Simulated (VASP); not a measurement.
# ZnO in VASP: single point with PBEsol

Aim: the single point of ZnO with PBEsol.

Program: VASP 6.6.1. These are calculated values, not measurements. Logs are shortened: lines on timing, memory, paths and dates and some standing lists are left out, and cuts for length are marked.

**1. The cell of the first run**

The cell holds a slab with vacuum, 16 atoms: a = 5.214 Å, b = 5.595 Å, c = 19.845 Å, α = 90.00°, β = 90.00°, γ = 90.00°.

**2. Single point, PBEsol**

INCAR

```
SYSTEM = ZnO
PREC = Accurate ; ENCUT = 520
EDIFF = 1E-6 ; ISMEAR = 0
SIGMA = 0.05 ; LREAL = .False.
LASPH = .True. ; NELM = 120
ALGO = Normal ; ISIF = 2
LWAVE = .False. ; LCHARG = .False.
LDIPOL = .True. ; IDIPOL = 3
DIPOL = 0.5 0.5 0.500 ; GGA = PS
NBANDS = 86 ; GGA_COMPAT = .False.
NELMDL = -8
```

KPOINTS

```
Automatic mesh
0
Gamma
  5 5 1
  0 0 0
```

POSCAR

```
ZnO
1.0
    5.2141142598      0.0000000000      0.0000000000
    0.0000000000      5.5946231937      0.0000000000
    0.0000000000      0.0000000000     19.8450858104
Zn O
8 8
Direct
    0.4778104965      0.1231148194      0.3911370216
    0.9778104965      0.8768851806      0.3911370216
    0.5056911641      0.6560920678      0.4555419558
    1.0056911641      0.3439079322      0.4555419558
    0.5056912516      0.1560920719      0.5444580303
    1.0056912516      0.8439079281      0.5444580303
    0.4778106208      0.6231147806      0.6088629796
    0.9778106208      0.3768852194      0.6088629796
    0.6300897677      0.8241923985      0.3770103175
    0.1300897677      0.1758076015      0.3770103175
    0.6283883534      0.3256474688      0.4599914324
    0.1283883534      0.6743525312      0.4599914324
    0.6283884461      0.8256474598      0.5400085782
    0.1283884461      0.1743525402      0.5400085782
    0.6300898999      0.3241923531      0.6229896846
    0.1300898999      0.6758076469      0.6229896846
```

Potentials or basis: VASP PAW PBE potentials, release 64 (Zn, O).

Run with:

```bash
cat potpaw_PBE.64/Zn/POTCAR potpaw_PBE.64/O/POTCAR > POTCAR
mpirun -np 1 vasp_std > vasp.out
```

OUTCAR:

```text
SYSTEM = ZnO
   PREC = Accurate
   ENCUT = 520
   EDIFF = 1E-6
   ISMEAR = 0
   LREAL = .False.
   LASPH = .True.
   NELM = 120
   ISIF = 2
   GGA = PS
   NELMDL = -8

 ion  position               nearest neighbor table
   1  0.478  0.123  0.391-  10 1.86   9 1.87  11 1.94   3 2.91   2 2.95   2 2.95   4 3.04
   2  0.978  0.877  0.391-   9 1.86  10 1.87  12 1.94   4 2.91   1 2.95   1 2.95   3 3.04
   3  0.506  0.656  0.456-   9 1.93  11 1.96  12 1.97  13 2.03   1 2.91   2 3.04
   4  0.006  0.344  0.456-  10 1.93  12 1.96  11 1.97  14 2.03   2 2.91   1 3.04
   5  0.506  0.156  0.544-  15 1.93  13 1.96  14 1.97  11 2.03   7 2.91   8 3.04
   6  0.006  0.844  0.544-  16 1.93  14 1.96  13 1.97  12 2.03   8 2.91   7 3.04
   7  0.478  0.623  0.609-  16 1.86  15 1.87  13 1.94   5 2.91   8 2.95   8 2.95   6 3.04
   8  0.978  0.377  0.609-  15 1.86  16 1.87  14 1.94   6 2.91   7 2.95   7 2.95   5 3.04
   9  0.630  0.824  0.377-   2 1.86   1 1.87   3 1.93
  10  0.130  0.176  0.377-   1 1.86   2 1.87   4 1.93
  11  0.628  0.326  0.460-   1 1.94   3 1.96   4 1.97   5 2.03
  12  0.128  0.674  0.460-   2 1.94   4 1.96   3 1.97   6 2.03
  13  0.628  0.826  0.540-   7 1.94   5 1.96   6 1.97   3 2.03
  14  0.128  0.174  0.540-   8 1.94   6 1.96   5 1.97   4 2.03
  15  0.630  0.324  0.623-   8 1.86   7 1.87   5 1.93
  16  0.130  0.676  0.623-   7 1.86   8 1.87   6 1.93

  LATTYP: Found a simple orthorhombic cell.
 ALAT       =     5.2141142598
 B/A-ratio  =     1.0729767157
 C/A-ratio  =     3.8060320165

  Lattice vectors:

 A1 = (   5.2141142598,   0.0000000000,   0.0000000000)
 A2 = (   0.0000000000,   5.5946231937,   0.0000000000)
 A3 = (   0.0000000000,   0.0000000000,  19.8450858104)

Analysis of symmetry for initial positions (statically):
=====================================================================
 Subroutine PRICEL returns:
 Original cell was already a primitive cell.

 Routine SETGRP: Setting up the symmetry group for a
 simple orthorhombic supercell.

 Subroutine GETGRP returns: Found  4 space group operations
 (whereof  1 operations were pure point group operations)
 out of a pool of  8 trial point group operations.

The static configuration has the point symmetry C_1 .
 The point group associated with its full space group is C_2v.

Analysis of symmetry for dynamics (positions and initial velocities):
=====================================================================
 Subroutine PRICEL returns:
 Original cell was already a primitive cell.

 Routine SETGRP: Setting up the symmetry group for a
 simple orthorhombic supercell.

 Subroutine GETGRP returns: Found  4 space group operations
 (whereof  1 operations were pure point group operations)
 out of a pool of  8 trial point group operations.

The dynamic configuration has the point symmetry C_1 .
 The point group associated with its full space group is C_2v.

 Subroutine INISYM returns: Found  4 space group operations
 (whereof  1 operations are pure point group operations),
 and found     1 'primitive' translations

----------------------------------------------------------------------------------------

                                     Primitive cell

  volume of cell :     578.9011

  direct lattice vectors                    reciprocal lattice vectors
     5.214114260  0.000000000  0.000000000     0.191787128  0.000000000  0.000000000
     0.000000000  5.594623194  0.000000000     0.000000000  0.178743048  0.000000000
     0.000000000  0.000000000 19.845085810     0.000000000  0.000000000  0.050390309

  length of vectors
     5.214114260  5.594623194 19.845085810     0.191787128  0.178743048  0.050390309

  position of ions in fractional coordinates (direct lattice)
     0.477810496  0.123114819  0.391137022
     0.977810496  0.876885181  0.391137022
     0.505691164  0.656092068  0.455541956
     0.005691164  0.343907932  0.455541956
     0.505691252  0.156092072  0.544458030
     0.005691252  0.843907928  0.544458030
[... 8 lines left out ...]
     0.630089900  0.324192353  0.622989685
     0.130089900  0.675807647  0.622989685

  ion indices of the primitive-cell ions
   primitive index   ion index
                 1           1
                 2           2
                 3           3
                 4           4
                 5           5
                 6           6
[... 8 lines left out ...]
                15          15
                16          16

----------------------------------------------------------------------------------------

 KPOINTS: Automatic mesh

Automatic generation of k-mesh.
 Grid dimensions read from file:
 generate k-points for:    5    5    1

 Generating k-lattice:

  Cartesian coordinates                     Fractional coordinates (reciprocal lattice)
     0.038357426  0.000000000  0.000000000     0.200000000  0.000000000  0.000000000
     0.000000000  0.035748610  0.000000000     0.000000000  0.200000000  0.000000000
     0.000000000  0.000000000  0.050390309     0.000000000  0.000000000  1.000000000

  Length of vectors
     0.038357426  0.035748610  0.050390309

  Shift w.r.t. Gamma in fractional coordinates (k-lattice)
     0.000000000  0.000000000  0.000000000

 Subroutine IBZKPT returns following result:
 ===========================================

 Found      9 irreducible k-points:

 Following reciprocal coordinates:
            Coordinates               Weight
  0.000000  0.000000  0.000000      1.000000
  0.200000  0.000000  0.000000      2.000000
  0.400000  0.000000  0.000000      2.000000
  0.000000  0.200000  0.000000      2.000000
  0.200000  0.200000  0.000000      4.000000
  0.400000  0.200000  0.000000      4.000000
  0.000000  0.400000  0.000000      2.000000
  0.200000  0.400000  0.000000      4.000000
  0.400000  0.400000  0.000000      4.000000
   k-points           NKPTS =      9   k-points in BZ     NKDIM =      9   number of bands    NBANDS=     86
   number of dos      NEDOS =    301   number of ions     NIONS =     16
   total plane-waves  NPLWV = 252000
   dimension x,y,z NGX =    40 NGY =   42 NGZ =  150
   dimension x,y,z NGXF=    80 NGYF=   84 NGZF=  300
   ions per type =               8   8
   NGX,Y,Z   is equivalent  to a cutoff of  12.75, 12.48, 12.57 a.u.
   NGXF,Y,Z  is equivalent  to a cutoff of  25.51, 24.96, 25.13 a.u.
 SYSTEM =  ZnO
   PREC   = accura    normal or accurate (medium, high low for compatibility)
   ISTART =      0    job   : 0-new  1-cont  2-samecut
   ICHARG =      2    charge: 1-file 2-atom 10-const
   ISPIN  =      1    spin polarized calculation?
   LNONCOLLINEAR =      F non collinear calculations
   LSORBIT =      F    spin-orbit coupling
   LASPH  =      T    aspherical Exc in radial PAW
   ENCUT  =  520.0 eV  38.22 Ry    6.18 a.u.   9.69 10.40 36.90*2*pi/ulx,y,z
   NELM   =    120;   NELMIN=  2; NELMDL= -8     # of ELM steps
   EDIFF  = 0.1E-05   stopping-criterion for ELM
   LREAL  =      F    real-space projection
   EDIFFG = 0.1E-04   stopping-criterion for IOM
   NSW    =      0    number of steps for IOM
   IBRION =     -1    ionic relax: 0-MD 1-quasi-New 2-CG
   NFREE  =      0    steps in history (QN), initial steepest desc. (CG)
   ISIF   =      2    stress and relaxation
   ISYM   =      2    0-nonsym 1-usesym 2-fastsym
   POTIM  = 0.5000    time-step for ionic-motion
   TEBEG  =    0.0;   TEEND  =   0.0 temperature during run
   PSTRESS=    0.0 pullay stress
   NELECT =     144.0000    total number of electrons
   NUPDOWN=      -1.0000    fix difference up-down
   EMIN   =  10.00;   EMAX   =-10.00  energy-range for DOS
   EFERMI =   0.00;   METHOD = LEGACY
   ISMEAR =     0;   SIGMA  =   0.05  broadening in eV -4-tet -1-fermi 0-gaus
   EFERMI_NEDOS =   21; number of points for ismear=-14 and -15
   IALGO  =     38    algorithm
   IMIX   =      4    mixing-type and parameters
     AMIX     =   0.40;   BMIX     =  1.00
     AMIX_MAG =   1.60;   BMIX_MAG =  1.00
  volume/ion in A,a.u.               =      36.18       244.16
  Fermi-wavevector in a.u.,A,eV,Ry     =   1.029582  1.945628 14.422703  1.060039
  Thomas-Fermi vector in A             =   2.163637
   LORBIT       =      0    0 simple, 1 ext, 2 COOP (PROOUT), +10 PAW based schemes
   GGA     = PS    functional components
   LHFCALC =     F    Hartree Fock is set to
   AEXX    =    0.0000 exact exchange contribution
   IVDW    =     0    specifies the selected vdW correction
   LEPSILON=     F    determine dielectric tensor
   LRPA    =     F    only Hartree local field effects (RPA)
 non-spin polarized calculation
 Gauss-broadening in eV      SIGMA  =   0.05
  energy-cutoff  :      520.00
  volume of cell :      578.90
 maximum number of plane-waves:     15625
 NGX is ok and might be reduce to    40

 dipolmoment           0.000000      0.000000     -0.000000 electrons x Angstroem

 number of electron     143.9999986 magnetization

 dipolmoment           0.000000      0.000000      0.000000 electrons x Angstroem

 Free energy of the ion-electron system (eV)
  ---------------------------------------------------
  ext. energy  EPLUGINS =         0.00000000
  ---------------------------------------------------
  free energy    TOTEN  =       -73.82297776 eV

  energy without entropy =      -73.82297776  energy(sigma->0) =      -73.82297776

 E-fermi :  -3.5822     XC(G=0):  -4.2480

 val. band max:       -3.8112761425   @ k =   0.0000   0.2000   0.0000
 cond. band min:      -2.3450523480   @ k =   0.0000   0.0000   0.0000
 fundamental gap:      1.4662237945
 Fermi energy:        -3.5822466404

 k-point     1 :       0.0000    0.0000    0.0000
  band No.  band energies     occupation
      1     -21.7214      2.00000
      2     -21.2219      2.00000
      3     -21.1194      2.00000
      4     -21.0866      2.00000
      5     -20.7826      2.00000
      6     -20.7745      2.00000
[... 76 lines left out ...]
     83       3.3848      0.00000
     84       3.6069      0.00000

 k-point     2 :       0.2000    0.0000    0.0000
  band No.  band energies     occupation
      1     -21.6596      2.00000
      2     -21.1898      2.00000
      3     -21.1423      2.00000
      4     -21.1087      2.00000
      5     -20.7824      2.00000
      6     -20.7581      2.00000
[... 598 lines left out ...]
     83       3.3113      0.00000
     84       3.4992      0.00000

 k-point     9 :       0.4000    0.4000    0.0000
  band No.  band energies     occupation
      1     -21.3531      2.00000
      2     -21.2290      2.00000
      3     -21.2017      2.00000
      4     -21.1372      2.00000
      5     -20.7946      2.00000
      6     -20.7708      2.00000
[... 76 lines left out ...]
     83       2.6353      0.00000
     84       2.9917      0.00000
 [bands above 84 left out]

------------------------ aborting loop because EDIFF is reached ----------------------------------------

 vacuum level on the upper side and lower side of the slab       (xc-potential included)        -0.195        -0.195

  FORCE on cell =-STRESS in cart. coord.  units (eV):
  Direction    XX          YY          ZZ          XY          YZ          ZX
  --------------------------------------------------------------------------------------
  -------------------------------------------------------------------------------------
  Total        5.1996119      3.1838210      0.6655698      0.0000000      0.0000000      0.0000000
  in kB       14.3905418      8.8116018      1.8420433      0.0000000      0.0000000      0.0000000
  external PRESSURE =       8.3480623 kB  Pullay stress =       0.0000000 kB

 VOLUME and BASIS-vectors are now :
 -----------------------------------------------------------------------------
  energy-cutoff  :      520.00
  volume of cell :      578.90
      direct lattice vectors                 reciprocal lattice vectors
     5.214114260  0.000000000  0.000000000     0.191787128  0.000000000  0.000000000
     0.000000000  5.594623194  0.000000000     0.000000000  0.178743048  0.000000000
     0.000000000  0.000000000 19.845085810     0.000000000  0.000000000  0.050390309

 POSITION                                       TOTAL-FORCE (eV/Angst)
 -----------------------------------------------------------------------------------
      2.49136      0.68878      7.76215         0.031963      0.035512     -0.021487
      5.09842      4.90584      7.76215         0.031963     -0.035512     -0.021487
      2.63673      3.67059      9.04027         0.013646     -0.002208      0.006906
      0.02967      1.92404      9.04027         0.013646      0.002208      0.006906
      2.63673      0.87328     10.80482         0.013646     -0.002208     -0.006906
      0.02967      4.72135     10.80482         0.013646      0.002208     -0.006906
[... 8 lines left out ...]
      3.28536      1.81373     12.36328        -0.041034     -0.070728      0.084934
      0.67830      3.78089     12.36328        -0.041034      0.070728      0.084934
 -----------------------------------------------------------------------------------
    total drift:                                0.005437     -0.000121     -0.000295

  FREE ENERGIE OF THE ION-ELECTRON SYSTEM (eV)
  ---------------------------------------------------
  free  energy   TOTEN  =       -73.8229777596 eV

  energy  without entropy=      -73.8229777596  energy(sigma->0) =      -73.82297776

 vacuum level on the upper side and lower side of the slab         2.167         2.167
```

Wall time 24 min (1 thread of Intel Xeon 8259CL, shared host); peak memory 0.71 GiB.

Results:

* Free energy: -73.8230 eV
* Largest force: 0.118 eV/Å
* Band gap on the k mesh: 1.47 eV

Forces in eV/Å, atoms in the order of the input:
```
Zn   0.032  0.036 -0.021
Zn   0.032 -0.036 -0.021
Zn   0.014 -0.002  0.007
Zn   0.014  0.002  0.007
Zn   0.014 -0.002 -0.007
Zn   0.014  0.002 -0.007
Zn   0.032  0.036  0.021
Zn   0.032 -0.036  0.021
O   -0.041 -0.071 -0.085
O   -0.041  0.071 -0.085
O   -0.005  0.012  0.035
O   -0.005 -0.012  0.035
O   -0.005  0.012 -0.035
O   -0.005 -0.012 -0.035
O   -0.041 -0.071  0.085
O   -0.041  0.071  0.085
```

Caveat: the PAW data sets were made with another functional, which shifts forces and pressure a little.
